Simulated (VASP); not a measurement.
**MgC3: single point with PBE**

MgC3:

```xyz
4
Lattice="3.4320 0.0000 0.0000 0.0000 3.4320 0.0000 0.0000 0.0000 3.4320" Properties=species:S:1:pos:R:3 pbc="T T T"
Mg    0.0000    0.0000    0.0000
C     0.0000    1.7160    1.7160
C     1.7160    0.0000    1.7160
C     1.7160    1.7160    0.0000
```

* Program: VASP 6.6.1
* Task: single point
* Functional: PBE
* Potentials or basis: VASP PAW PBE potentials, release 64 (Mg, C)
* Cutoff: 520 eV
* k mesh: 6 × 6 × 6
* Occupations: gaussian, width 0.1 eV
* Spin: no spin polarisation
* Dipole correction: no
* Further INCAR settings: ALGO = Normal; EDIFF = 1e-07; NBANDS = 15

```json
{
 "Pressure": "-14.6 GPa",
 "Band gap on the k mesh": "zero (bands 7 and 8 overlap by 2.11 eV)"
}
```

Levels at points of the mesh, in eV from the Fermi level:
| k point | band 3 | band 4 | band 5 | band 6 | band 7 | band 8 | band 9 | band 10 | band 11 | band 12 |
| --- | --- | --- | --- | --- | --- | --- | --- | --- | --- | --- |
| (0.00, 0.00, 0.00) | -6.32 | -3.92 | -3.92 | -3.92 | 1.65 | 1.65 | 1.65 | 4.22 | 4.22 | 4.22 |
| (0.50, 0.00, 0.00) | -5.69 | -2.41 | -2.41 | -0.63 | -0.63 | -0.46 | 0.01 | 1.26 | 3.60 | 3.60 |
| (0.50, 0.50, 0.00) | -9.97 | -5.86 | -0.81 | -0.32 | -0.32 | 0.19 | 0.28 | 0.28 | 4.38 | 4.74 |
| (0.50, 0.50, 0.50) | -8.89 | -5.91 | -5.09 | -5.09 | -5.09 | 3.49 | 4.54 | 4.54 | 4.54 | 4.87 |

Run time: 11 s on 1 thread of Intel Xeon 8481C, on a shared host, peak memory 0.16 GiB.

Caveat: the cell stands under tension.
